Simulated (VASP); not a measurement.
# CaO (Pm-3m) in VASP: further runs, part 3 of 3

VASP 6.6.1.

**6. Relaxation of cell and atoms, r2SCAN+rVV10**

This run uses another cell than the first one, of 12.05 Å³/atom.

Input file POSCAR:

```
CaO
1.0
    2.8883037425      0.0000000000      0.0000000000
    0.0000000000      2.8883037425      0.0000000000
    0.0000000000      0.0000000000      2.8883037425
Ca O
1 1
Direct
    0.0000000000      0.0000000000      0.0000000000
    0.5000000000      0.5000000000      0.5000000000
```

Input file INCAR.step1:

```
SYSTEM = CaO
PREC = Accurate
ENCUT = 660
ISMEAR = -1
SIGMA = 0.03
LREAL = .False.
LASPH = .True.
NELM = 120
GGA = PE
ALGO = Normal
EDIFF = 1E-5
LWAVE = .True.
LCHARG = .False.
GGA_COMPAT = .False.
IBRION = 2
ISIF = 3
EDIFFG = -0.005
NELMIN = 4
NSW = 100
```

Input file INCAR.step2:

```
SYSTEM = CaO
PREC = Accurate
ENCUT = 660
EDIFF = 1E-7
ISMEAR = -1
SIGMA = 0.03
LREAL = .False.
LASPH = .True.
NELM = 120
ALGO = Normal
ISIF = 3
LWAVE = .False.
LCHARG = .False.
METAGGA = R2SCAN
LMIXTAU = .True.
LUSE_VDW = .True.
IVDW_NL = 2
BPARAM = 11.95
CPARAM = 0.0093
IBRION = 2
NSW = 100
EDIFFG = -0.01
ISTART = 1
GGA_COMPAT = .False.
NELMIN = 4
```

Input file KPOINTS:

```
Automatic mesh
0
Gamma
  8 8 8
  0 0 0
```

Potentials or basis: VASP PAW PBE potentials, release 64 (Ca_sv, O).

Run with:

```console
> cat potpaw_PBE.64/Ca_sv/POTCAR potpaw_PBE.64/O/POTCAR > POTCAR
> cp INCAR.step1 INCAR
> mpirun -np 1 vasp_std > vasp.out
> cp INCAR.step2 INCAR
> mpirun -np 1 vasp_std > vasp.out
```

OUTCAR:

```text
SYSTEM = CaO
   PREC = Accurate
   ENCUT = 660
   EDIFF = 1E-7
   ISMEAR = -1
   LREAL = .False.
   LASPH = .True.
   NELM = 120
   ISIF = 3
   METAGGA = R2SCAN
   IVDW_NL = 2
   BPARAM = 11.95
   IBRION = 2
   NSW = 100
   EDIFFG = -0.01
   ISTART = 1
   NELMIN = 4

 ion  position               nearest neighbor table
   1  0.000  0.000  0.000-   2 2.50   2 2.50   2 2.50   2 2.50   2 2.50   2 2.50   2 2.50   2 2.50

   2  0.500  0.500  0.500-   1 2.50   1 2.50   1 2.50   1 2.50   1 2.50   1 2.50   1 2.50   1 2.50

  LATTYP: Found a simple cubic cell.
 ALAT       =     2.8883037425

  Lattice vectors:

 A1 = (   2.8883037425,   0.0000000000,   0.0000000000)
 A2 = (   0.0000000000,   2.8883037425,   0.0000000000)
 A3 = (   0.0000000000,   0.0000000000,   2.8883037425)

Analysis of symmetry for initial positions (statically):
=====================================================================
 Subroutine PRICEL returns:
 Original cell was already a primitive cell.

 Routine SETGRP: Setting up the symmetry group for a
 simple cubic supercell.

 Subroutine GETGRP returns: Found 48 space group operations
 (whereof 48 operations were pure point group operations)
 out of a pool of 48 trial point group operations.

[... 234 lines left out ...]
--------------------------------------- Ionic step        3  -------------------------------------------

 number of electron      15.9999997 magnetization

 Free energy of the ion-electron system (eV)
  ---------------------------------------------------
  ext. energy  EPLUGINS =         0.00000000
  ---------------------------------------------------
  free energy    TOTEN  =       -18.12330841 eV

  energy without entropy =      -18.12330841  energy(sigma->0) =      -18.12330841

 E-fermi :   4.5184     XC(G=0): -11.9636

 val. band max:        3.9107059757   @ k =   0.5000   0.5000   0.0000
 cond. band min:       7.1711207461   @ k =   0.0000   0.0000   0.0000
 fundamental gap:      3.2604147704
 Fermi energy:         4.5184380366

 k-point     1 :       0.0000    0.0000    0.0000
  band No.  band energies     occupation
      1     -36.8604      2.00000
      2     -16.4304      2.00000
      3     -16.4304      2.00000
      4     -16.4304      2.00000
      5     -13.5106      2.00000
      6       3.6069      2.00000
      7       3.6069      2.00000
      8       3.6069      2.00000
      9       7.1711      0.00000
     10       7.1711      0.00000
     11      10.0118      0.00000
     12      13.0170      0.00000
[... 331 lines left out ...]
 k-point    24 :       0.5000    0.3750    0.1250
  band No.  band energies     occupation
      1     -36.5377      2.00000
      2     -17.4527      2.00000
      3     -17.2120      2.00000
      4     -16.3669      2.00000
      5     -12.6795      2.00000
      6       1.3683      2.00000
      7       1.6967      2.00000
      8       3.2109      2.00000
      9       9.1245      0.00000
     10      10.0434      0.00000
     11      11.4482      0.00000
     12      11.6210      0.00000

 [... further k-points ...]

------------------------ aborting loop because EDIFF is reached ----------------------------------------

  FORCE on cell =-STRESS in cart. coord.  units (eV):
  Direction    XX          YY          ZZ          XY          YZ          ZX
  --------------------------------------------------------------------------------------
  -------------------------------------------------------------------------------------
  Total        0.0011007      0.0011007      0.0011007      0.0000000      0.0000000      0.0000000
  in kB        0.0723117      0.0723117      0.0723117      0.0000000      0.0000000      0.0000000
  external PRESSURE =       0.0723117 kB  Pullay stress =       0.0000000 kB
[... 17 lines left out ...]
  FREE ENERGIE OF THE ION-ELECTRON SYSTEM (eV)
  ---------------------------------------------------
  free  energy   TOTEN  =       -18.1233084080 eV

  energy  without entropy=      -18.1233084080  energy(sigma->0) =      -18.12330841

 reached required accuracy - stopping structural energy minimisation
```

OSZICAR.step1:

```text
N       E                     dE             d eps       ncg     rms          rms(c)
DAV:   1     0.147191690994E+03    0.14719E+03   -0.10152E+04   840   0.167E+03
DAV:   2    -0.625474468217E+01   -0.15345E+03   -0.14658E+03   956   0.378E+02
DAV:   3    -0.131514958673E+02   -0.68968E+01   -0.68260E+01  1056   0.812E+01
[... 23 lines left out ...]
DAV:   3    -0.118280478433E+02    0.45352E-02   -0.98999E-03  1352   0.127E+00    0.173E-01
DAV:   4    -0.118275649192E+02    0.48292E-03   -0.40830E-03  1292   0.564E-01    0.533E-02
DAV:   5    -0.118276222479E+02   -0.57329E-04   -0.55805E-05  1040   0.907E-02    0.418E-02
DAV:   6    -0.118278052133E+02   -0.18297E-03   -0.27454E-04  1332   0.929E-02    0.140E-02
DAV:   7    -0.118278080150E+02   -0.28017E-05   -0.39448E-06   556   0.278E-02
   3 F= -.11827808E+02 E0= -.11827808E+02  d E =-.232143E-01
```

It took 2.6 min on 1 thread of Intel Xeon Platinum 8259CL at 2.50GHz (Skylake/Cascade Lake), shared host; peak memory 0.23 GiB.

Results:

| Quantity | Value |
| --- | --- |
| Free energy | -18.1233 eV |
| Relaxed volume | 12.19 Å³/atom |
| Relaxed cell | a = 2.900 Å, b = 2.900 Å, c = 2.900 Å, α = 90.00°, β = 90.00°, γ = 90.00° |
| Space group after relaxing (to 0.1 Å) | Pm-3m (No. 221) |
| Energy gained by relaxing | 0.7 meV/atom |
| Ionic steps | 3 |
| Pressure after relaxing | 0.0 GPa |
| Band gap on the k mesh | 3.26 eV (least direct gap 3.56 eV) |

Step by step:
| step | energy change (eV) | largest force (eV/Å) | pressure (GPa) | volume (Å³) |
| --- | --- | --- | --- | --- |
| 1 | 0.0000 | 0.0000 | 1.57 | 24.10 |
| 2 | -0.0012 | 0.0000 | -0.61 | 24.51 |
| 3 | -0.0014 | 0.0000 | 0.01 | 24.39 |

Final structure:
```cif
data_structure
_symmetry_space_group_name_H-M 'P 1'
_symmetry_Int_Tables_number 1
_cell_length_a 2.9000
_cell_length_b 2.9000
_cell_length_c 2.9000
_cell_angle_alpha 90.000
_cell_angle_beta 90.000
_cell_angle_gamma 90.000
_cell_volume 24.39
loop_
_atom_site_label
_atom_site_type_symbol
_atom_site_fract_x
_atom_site_fract_y
_atom_site_fract_z
_atom_site_occupancy
Ca1 Ca 0.00000 0.00000 0.00000 1
O1 O 0.50000 0.50000 0.50000 1
```

Caveat: the PAW data sets were made with another functional, which shifts forces and pressure a little. A k mesh can miss the band edges.

**7. Summary**

| task | level | potentials or basis | cell | k mesh | cutoff (eV) | gap on the mesh (eV) | pressure (GPa) | relaxed volume (Å³/atom) |
| --- | --- | --- | --- | --- | --- | --- | --- | --- |
| single point | r2SCAN+rVV10 | VASP PAW PBE potentials, release 64 (Ca_sv, O_h) | a = 2.892 Å, 2 atoms | 10 × 10 × 10 | 1480 | 3.26 | 1.1 | - |
| single point | PBEsol | VASP PAW PBE potentials, release 64 (Ca_sv, O) | a = 2.888 Å, 2 atoms | 8 × 8 × 8 | 600 | 2.68 | 0.6 | - |
| single point | r2SCAN+rVV10 | VASP PAW PBE potentials, release 64 (Ca_sv, O) | a = 2.892 Å, 2 atoms | 8 × 8 × 8 | 660 | 3.26 | 1.0 | - |
| relaxation of cell and atoms | PBEsol | VASP PAW PBE potentials, release 64 (Ca_sv, O) | relaxed from a = 3.028 Å, 2 atoms | 8 × 8 × 8 | 600 | 2.68 | 0.0 | 12.10 |
| relaxation of cell and atoms | r2SCAN+rVV10 | VASP PAW PBE potentials, release 64 (Ca_sv, O) | relaxed from a = 2.888 Å, 2 atoms | 8 × 8 × 8 | 660 | 3.26 | 0.0 | 12.19 |

Alike in all rows: no spin polarisation; smearing fermi-dirac 0.03 eV.

Caveats: the PAW data sets were made with another functional, which shifts forces and pressure a little.

Absolute energies hang on the potentials; compare differences alone.
